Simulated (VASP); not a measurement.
Write the native input for VASP 6.6.1 that does the following.

| Quantity | Value |
| --- | --- |
| Task | single point |
| Functional | LDA |
| Potentials or basis | VASP PAW LDA potentials, release 64 (Ti_sv, Co) |
| Cutoff | 550 eV |
| k mesh | 10 × 10 × 10 |
| Occupations | gaussian, width 0.1 eV |
| Spin | no spin polarisation |
| Dipole correction | no |
| Second try | not_converged |
| Further INCAR settings | ALGO = All; EDIFF = 1e-06; NBANDS = 39 |

The structure of TiCo2 lies in POSCAR:

```
TiCo2
1.0
    0.0000000000      3.2437359274      3.2437359274
    3.2437359274      0.0000000000      3.2437359274
    3.2437359274      3.2437359274      0.0000000000
Ti Co
2 4
Direct
    0.5000000000      0.5000000000      0.5000000000
    0.7500000000      0.7500000000      0.7500000000
    0.1250000000      0.1250000000      0.1250000000
    0.6250000000      0.1250000000      0.1250000000
    0.1250000000      0.1250000000      0.6250000000
    0.1250000000      0.6250000000      0.1250000000
```

One way to write it, as run:

INCAR

```
SYSTEM = TiCo2
PREC     = Accurate       ! precision mode
ENCUT    = 550            ! plane-wave cutoff, eV
EDIFF    = 1E-6           ! SCF threshold, eV
ISMEAR   = 0              ! smearing method
SIGMA    = 0.1            ! smearing width, eV
LREAL    = .FALSE.        ! projectors in reciprocal space
LASPH    = .TRUE.         ! aspherical terms in the spheres
NELM     = 300            ! most SCF steps
ALGO     = All            ! electronic algorithm
ISIF     = 2              ! what is computed and relaxed
LWAVE    = .FALSE.        ! write WAVECAR
LCHARG   = .TRUE.         ! write CHGCAR
LVHAR    = .TRUE.       
NBANDS   = 39             ! bands
GGA_COMPAT= .FALSE.      
ISEARCH  = 1            
KPAR     = 4
```

KPOINTS

```
Automatic mesh
0
G
  10 10 10
  0 0 0
```

Potentials or basis: VASP PAW LDA potentials, release 64 (Ti_sv, Co).

The run is started by

```console
$ cat potpaw_LDA.64/Ti_sv/POTCAR potpaw_LDA.64/Co/POTCAR > POTCAR
$ mpirun -np 4 vasp_std > vasp.out
```

It gave:

| Item | Value |
| --- | --- |
| Pressure | -0.6 GPa |
| Band gap on the k mesh | zero (bands 30 and 31 overlap by 0.81 eV) |

Caveat: the run has no spin polarisation.

Wall time 91 s on 4 MPI ranks on Intel(R) Xeon(R) 6975P-C (Granite Rapids), on a shared host, peak memory 0.35 GiB a rank.
